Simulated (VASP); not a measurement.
# Al in VASP: single point with PBE+D3(BJ)

Aim: the single point of Al with PBE+D3(BJ).

Program: VASP 6.6.1. These are calculated values, not measurements. Logs are shortened: lines on timing, memory, paths and dates and some standing lists are left out, and cuts for length are marked.

## Step 1: The cell of the first run

The cell holds a slab with vacuum, 4 atoms: a = 2.902 Å, b = 2.902 Å, c = 29.980 Å, α = 90.00°, β = 90.00°, γ = 120.00°.

## Step 2: Single point, PBE+D3(BJ)

Input file INCAR:

```
PREC = Accurate
ENCUT = 400
EDIFF = 1E-6
ISMEAR = 1
SIGMA = 0.1
LREAL = False
LASPH = True
NELM = 120
ALGO = Normal
ISIF = 2
LWAVE = False
LCHARG = False
LDIPOL = True
IDIPOL = 3
DIPOL = 0.5 0.5 0.685
GGA = PE
IVDW = 12
NBANDS = 14
GGA_COMPAT = False
NELMDL = -8
```

Input file KPOINTS:

```
regular mesh
0
Gamma
  15 15 1
```

Input file POSCAR:

```
Al
1.0
    1.4511908816      2.5135363384      0.0000000000
   -2.9023817632      0.0000000000      0.0000000000
    0.0000000000      0.0000000000     29.9800269830
Al
4
Direct
    0.0000000000      0.0000000000      0.5702618615
    0.6666666667      0.3333333333      0.6462098867
    0.3333333333      0.6666666667      0.7230228238
    0.0000000000      0.0000000000      0.8004111117
```

Potentials or basis: VASP PAW PBE potentials, release 64 (Al).

Run with:

```sh
$ cat potpaw_PBE.64/Al/POTCAR > POTCAR
$ mpirun -np 1 vasp_std > vasp.out
```

OUTCAR:

```text
PREC = Accurate
   ENCUT = 400
   EDIFF = 1E-6
   ISMEAR = 1
   LREAL = False
   LASPH = True
   NELM = 120
   ISIF = 2
   GGA = PE
   IVDW = 12
   NELMDL = -8
 IVDW          = 12

 ion  position               nearest neighbor table
   1  0.000  0.000  0.570-   2 2.83   2 2.83   2 2.83
   2  0.667  0.333  0.646-   1 2.83   1 2.83   1 2.83   3 2.85   3 2.85   3 2.85
   3  0.333  0.667  0.723-   2 2.85   2 2.85   2 2.85   4 2.86   4 2.86   4 2.86
   4  0.000  0.000  0.800-   3 2.86   3 2.86   3 2.86

  LATTYP: Found a hexagonal cell.
 ALAT       =     2.9023817632
 C/A-ratio  =    10.3294567804

  Lattice vectors:

 A1 = (   1.4511908816,   2.5135363384,   0.0000000000)
 A2 = (  -2.9023817632,   0.0000000000,   0.0000000000)
 A3 = (   0.0000000000,   0.0000000000,  29.9800269830)

Analysis of symmetry for initial positions (statically):
=====================================================================
 Subroutine PRICEL returns:
 Original cell was already a primitive cell.

 Routine SETGRP: Setting up the symmetry group for a
 hexagonal supercell.

 Subroutine GETGRP returns: Found  6 space group operations
 (whereof  6 operations were pure point group operations)
 out of a pool of 24 trial point group operations.

The static configuration has the point symmetry C_3v.

Analysis of symmetry for dynamics (positions and initial velocities):
=====================================================================
 Subroutine PRICEL returns:
 Original cell was already a primitive cell.

 Routine SETGRP: Setting up the symmetry group for a
 hexagonal supercell.

 Subroutine GETGRP returns: Found  6 space group operations
 (whereof  6 operations were pure point group operations)
 out of a pool of 24 trial point group operations.

The dynamic configuration has the point symmetry C_3v.

 Subroutine INISYM returns: Found  6 space group operations
 (whereof  6 operations are pure point group operations),
 and found     1 'primitive' translations

----------------------------------------------------------------------------------------

                                     Primitive cell

  volume of cell :     218.7116

  direct lattice vectors                    reciprocal lattice vectors
     1.451190882  2.513536338  0.000000000     0.000000000  0.397845850  0.000000000
    -2.902381763  0.000000000  0.000000000    -0.344544613  0.198922925  0.000000000
     0.000000000  0.000000000 29.980026983     0.000000000  0.000000000  0.033355540

  length of vectors
     2.902381763  2.902381763 29.980026983     0.397845850  0.397845850  0.033355540

  position of ions in fractional coordinates (direct lattice)
     0.000000000  0.000000000  0.570261862
     0.666666667  0.333333333  0.646209887
     0.333333333  0.666666667  0.723022824
     0.000000000  0.000000000  0.800411112

  ion indices of the primitive-cell ions
   primitive index   ion index
                 1           1
                 2           2
                 3           3
                 4           4

----------------------------------------------------------------------------------------

 KPOINTS: regular mesh

Automatic generation of k-mesh.
 Grid dimensions read from file:
 generate k-points for:   15   15    1

 Generating k-lattice:

  Cartesian coordinates                     Fractional coordinates (reciprocal lattice)
     0.000000000  0.026523057  0.000000000     0.066666667  0.000000000  0.000000000
    -0.022969641  0.013261528  0.000000000     0.000000000  0.066666667  0.000000000
     0.000000000  0.000000000  0.033355540     0.000000000  0.000000000  1.000000000

  Length of vectors
     0.026523057  0.026523057  0.033355540

  Shift w.r.t. Gamma in fractional coordinates (k-lattice)
     0.000000000  0.000000000  0.000000000

 Subroutine IBZKPT returns following result:
 ===========================================

 Found     27 irreducible k-points:

 Following reciprocal coordinates:
            Coordinates               Weight
  0.000000  0.000000  0.000000      1.000000
  0.066667  0.000000  0.000000      6.000000
  0.133333  0.000000  0.000000      6.000000
  0.200000  0.000000  0.000000      6.000000
  0.266667  0.000000  0.000000      6.000000
  0.333333  0.000000  0.000000      6.000000
[... 16 lines left out ...]
  0.333333  0.200000  0.000000     12.000000
  0.400000  0.200000  0.000000      6.000000
 [... further k-points ...]
   k-points           NKPTS =     27   k-points in BZ     NKDIM =     27   number of bands    NBANDS=     14
   number of dos      NEDOS =    301   number of ions     NIONS =      4
   total plane-waves  NPLWV =  78400
   dimension x,y,z NGX =    20 NGY =   20 NGZ =  196
   dimension x,y,z NGXF=    40 NGYF=   40 NGZF=  392
   ions per type =               4
   NGX,Y,Z   is equivalent  to a cutoff of  11.46, 11.46, 10.87 a.u.
   NGXF,Y,Z  is equivalent  to a cutoff of  22.91, 22.91, 21.74 a.u.
 SYSTEM =  unknown system
   PREC   = accura    normal or accurate (medium, high low for compatibility)
   ISTART =      0    job   : 0-new  1-cont  2-samecut
   ICHARG =      2    charge: 1-file 2-atom 10-const
   ISPIN  =      1    spin polarized calculation?
   LNONCOLLINEAR =      F non collinear calculations
   LSORBIT =      F    spin-orbit coupling
   LASPH  =      T    aspherical Exc in radial PAW
   ENCUT  =  400.0 eV  29.40 Ry    5.42 a.u.   4.73  4.73 48.89*2*pi/ulx,y,z
   NELM   =    120;   NELMIN=  2; NELMDL= -8     # of ELM steps
   EDIFF  = 0.1E-05   stopping-criterion for ELM
   LREAL  =      F    real-space projection
   EDIFFG = 0.1E-04   stopping-criterion for IOM
   NSW    =      0    number of steps for IOM
   IBRION =     -1    ionic relax: 0-MD 1-quasi-New 2-CG
   NFREE  =      0    steps in history (QN), initial steepest desc. (CG)
   ISIF   =      2    stress and relaxation
   ISYM   =      2    0-nonsym 1-usesym 2-fastsym
   POTIM  = 0.5000    time-step for ionic-motion
   TEBEG  =    0.0;   TEEND  =   0.0 temperature during run
   PSTRESS=    0.0 pullay stress
   NELECT =      12.0000    total number of electrons
   NUPDOWN=      -1.0000    fix difference up-down
   EMIN   =  10.00;   EMAX   =-10.00  energy-range for DOS
   EFERMI =   0.00;   METHOD = LEGACY
   ISMEAR =     1;   SIGMA  =   0.10  broadening in eV -4-tet -1-fermi 0-gaus
   EFERMI_NEDOS =   21; number of points for ismear=-14 and -15
   IALGO  =     38    algorithm
   IMIX   =      4    mixing-type and parameters
     AMIX     =   0.40;   BMIX     =  1.00
     AMIX_MAG =   1.60;   BMIX_MAG =  1.00
  volume/ion in A,a.u.               =      54.68       368.98
  Fermi-wavevector in a.u.,A,eV,Ry     =   0.622078  1.175557  5.265193  0.386981
  Thomas-Fermi vector in A             =   1.681807
   LORBIT       =      0    0 simple, 1 ext, 2 COOP (PROOUT), +10 PAW based schemes
   GGA     = PE    functional components
   LHFCALC =     F    Hartree Fock is set to
   AEXX    =    0.0000 exact exchange contribution
   IVDW    =    12    specifies the selected vdW correction
   LEPSILON=     F    determine dielectric tensor
   LRPA    =     F    only Hartree local field effects (RPA)
 non-spin polarized calculation
 Methfessel and Paxton  Order N= 1 SIGMA  =   0.10
  energy-cutoff  :      400.00
  volume of cell :      218.71
 maximum number of plane-waves:      4021
 NGX is ok and might be reduce to    20

 dipolmoment           0.000000      0.000000      0.000541 electrons x Angstroem

 number of electron      12.0000000 magnetization

 dipolmoment           0.000000      0.000000     -0.000714 electrons x Angstroem

 Free energy of the ion-electron system (eV)
  ---------------------------------------------------
  ext. energy  EPLUGINS =         0.00000000
  ---------------------------------------------------
  free energy    TOTEN  =       -14.17643952 eV

  energy without entropy =      -14.17319051  energy(sigma->0) =      -14.17535651

 E-fermi :  -0.3171     XC(G=0):  -3.7490

 val. band max:       -0.3308365252   @ k =   0.4000   0.2000   0.0000
 cond. band min:      -0.2944052590   @ k =   0.4667   0.0667   0.0000
 fundamental gap:      0.0364312663
 Fermi energy:        -0.3170589930

 k-point     1 :       0.0000    0.0000    0.0000
  band No.  band energies     occupation
      1     -10.9977      2.00000
      2      -9.9284      2.00000
      3      -8.2285      2.00000
      4      -5.9393      2.00000
      5      -3.5173      2.00000
      6      -0.5650      2.00254
      7       1.9652      0.00000
      8       3.2559      0.00000
      9       3.6266      0.00000
     10       4.1888      0.00000
     11       4.3030      0.00000
     12       5.5375      0.00000
     13       5.5973      0.00000
     14       7.3253      0.00000

 k-point     2 :       0.0667    0.0000    0.0000
  band No.  band energies     occupation
      1     -10.8938      2.00000
      2      -9.8250      2.00000
      3      -8.1260      2.00000
      4      -5.8369      2.00000
      5      -3.4198      2.00000
      6      -0.4678      2.05462
      7       2.0622      0.00000
      8       3.3584      0.00000
      9       3.7312      0.00000
     10       4.2904      0.00000
     11       4.4062      0.00000
     12       5.6376      0.00000
     13       5.6941      0.00000
     14       7.4013      0.00000
[... 343 lines left out ...]
      1      -5.9935      2.00000
      2      -4.9586      2.00000
      3      -3.3412      2.00000
      4      -3.0317      2.00000
      5      -2.0219      2.00000
      6      -1.0012      2.00000
      7      -0.3324      1.25615
      8      -0.0606     -0.00172
      9       0.9763     -0.00000
     10       1.3806     -0.00000
     11       2.0745      0.00000
     12       2.7660      0.00000
     13       4.1354      0.00000
     14       4.4078      0.00000

 k-point    24 :       0.4000    0.2000    0.0000
  band No.  band energies     occupation
      1      -4.6192      2.00000
      2      -4.5761      2.00000
      3      -3.6028      2.00000
      4      -3.5811      2.00000
      5      -2.1582      2.00000
      6      -1.6058      2.00000
      7      -0.3308      1.23075
      8       0.0702     -0.00000
      9       0.7086     -0.00000
     10       1.1840     -0.00000
     11       2.4217      0.00000
     12       2.7006      0.00000
     13       2.9033      0.00000
     14       4.7094      0.00000

 [... further k-points ...]

------------------------ aborting loop because EDIFF is reached ----------------------------------------

 vacuum level on the upper side and lower side of the slab       (xc-potential included)        -0.112        -0.094

 Edisp (eV)   -0.99163

 E8    (eV) :    -0.4592

  FORCE on cell =-STRESS in cart. coord.  units (eV):
  Direction    XX          YY          ZZ          XY          YZ          ZX
  --------------------------------------------------------------------------------------
  -------------------------------------------------------------------------------------
  Total      -2.85240    -2.85240    -0.76491     0.00000     0.00000     0.00000
  in kB     -20.89536   -20.89536    -5.60334     0.00000     0.00000     0.00000
  external pressure =      -15.80 kB  Pullay stress =        0.00 kB

 VOLUME and BASIS-vectors are now :
 -----------------------------------------------------------------------------
  energy-cutoff  :      400.00
  volume of cell :      218.71
      direct lattice vectors                 reciprocal lattice vectors
     1.451190882  2.513536338  0.000000000     0.000000000  0.397845850  0.000000000
    -2.902381763  0.000000000  0.000000000    -0.344544613  0.198922925  0.000000000
     0.000000000  0.000000000 29.980026983     0.000000000  0.000000000  0.033355540

 POSITION                                       TOTAL-FORCE (eV/Angst)
 -----------------------------------------------------------------------------------
      0.00000      0.00000     17.09647         0.000000      0.000000     -0.006507
      0.00000      1.67569     19.37339        -0.000000      0.000000      0.220568
     -1.45119      0.83785     21.67624        -0.000000     -0.000000     -0.095379
      0.00000      0.00000     23.99635         0.000000      0.000000     -0.118683
 -----------------------------------------------------------------------------------
    total drift:                               -0.000000     -0.000000      0.000016

  FREE ENERGIE OF THE ION-ELECTRON SYSTEM (eV)
  ---------------------------------------------------
  free  energy   TOTEN  =       -15.1680697278 eV

  energy  without entropy=      -15.1648207235  energy(sigma->0) =      -15.16698673

 vacuum level on the upper side and lower side of the slab         3.544         3.562
```

Wall time 1.8 min (1 thread of Intel Xeon 8481C, shared host); peak memory 0.28 GiB.

What came out:

| Property | Result |
| --- | --- |
| Free energy | -15.1681 eV |
| Largest force | 0.221 eV/Å |
| Band gap on the k mesh | zero (bands 6 and 7 overlap by 1.90 eV) |
| Dispersion energy per atom | -0.248 eV |

Forces in eV/Å, atoms in the order of the input:
```
Al   0.000  0.000 -0.007
Al   0.000  0.000  0.221
Al   0.000  0.000 -0.095
Al   0.000  0.000 -0.119
```

Levels at points of the mesh, in eV from the Fermi level:
| k point | band 3 | band 4 | band 5 | band 6 | band 7 | band 8 | band 9 | band 10 |
| --- | --- | --- | --- | --- | --- | --- | --- | --- |
| (0.00, 0.00, 0.00) | -7.91 | -5.62 | -3.20 | -0.25 | 2.28 | 3.57 | 3.94 | 4.51 |

The gap in the log of VASP goes by the Fermi energy; the results here count the filled bands.